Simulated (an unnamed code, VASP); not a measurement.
**Two plane-wave programs on Ca**

Contents of INCAR:

```
SYSTEM = Ca
  PREC = Accurate
  ENCUT = 520
  EDIFF = 1E-6
  ISMEAR = 0
  SIGMA = 0.1
  LREAL = .FALSE.
  LASPH = .TRUE.
  NELM = 60
  ALGO = Normal
  ISIF = 2
  LWAVE = .FALSE.
  LCHARG = .FALSE.
  NBANDS = 11
```

File KPOINTS:

```
regular mesh
0
G
  6 6 6
  0 0 0
```

The input POSCAR:

```
Ca
1.0
    0.0000000000      2.8005000000      2.8005000000
    2.8005000000      0.0000000000      2.8005000000
    2.8005000000      2.8005000000      0.0000000000
Ca
1
Direct
    0.0000000000      0.0000000000      0.0000000000
```

Input for the unnamed code:

```yaml
crystal:
  lattice:
    - [0.0, 2.8005, 2.8005]
    - [2.8005, 0.0, 2.8005]
    - [2.8005, 2.8005, 0.0]
  atoms:
    - { symbol: Ca, position: [0.0, 0.0, 0.0] }
basis:
  ecutwfc: 420
kpoints:
  mp_grid: { grid: [6, 6, 6] }
hamiltonian:
  xc: lda
  pseudopotentials: { kind: paw, paw: { folder: soft_1 } }
scf:
  occupations: { method: gaussian, width: 0.1 }
output:
  forces: true
  stress: true
  eigenvalues: true
```

Alike in both runs: task single point; functional LDA; k mesh 6 × 6 × 6; occupations gaussian, width 0.1 eV; no spin polarisation.

|  | VASP | unnamed code |
| --- | --- | --- |
| version | VASP 6.6.1 | unnamed code |
| potentials or method | VASP PAW LDA potentials, release 64 (Ca_sv), cutoff 520 eV | scalar-relativistic, plane waves, PAW |
| valence electrons in the cell | 10 | 10 |

|  | VASP | unnamed code | unnamed code less VASP |
| --- | --- | --- | --- |
| gap on the k mesh at the Fermi level (eV) | none | none | - |
| pressure (GPa) | -2.3 | -2.3 | +0.01 |

LDA's correlation is that of Perdew and Zunger in VASP and of Perdew and Wang (1992) in the unnamed code. A gap of «none» marks a metal or a gap that the smearing closes.

How long it took:

- unnamed code: 0.28 s of wall time on 4 threads of an Arm Neoverse V2, started by `dft run input.yaml --threads 4 --pin off --max-ram 10240MiB --backend cpu --events-out ev --progress --plain --runs-dir out`.

Each time is that of a single run on a host shared with other jobs, which can slow it. A run may also have computed things that aren't shown. The unnamed code was a development build. These times show the scale of the cost.
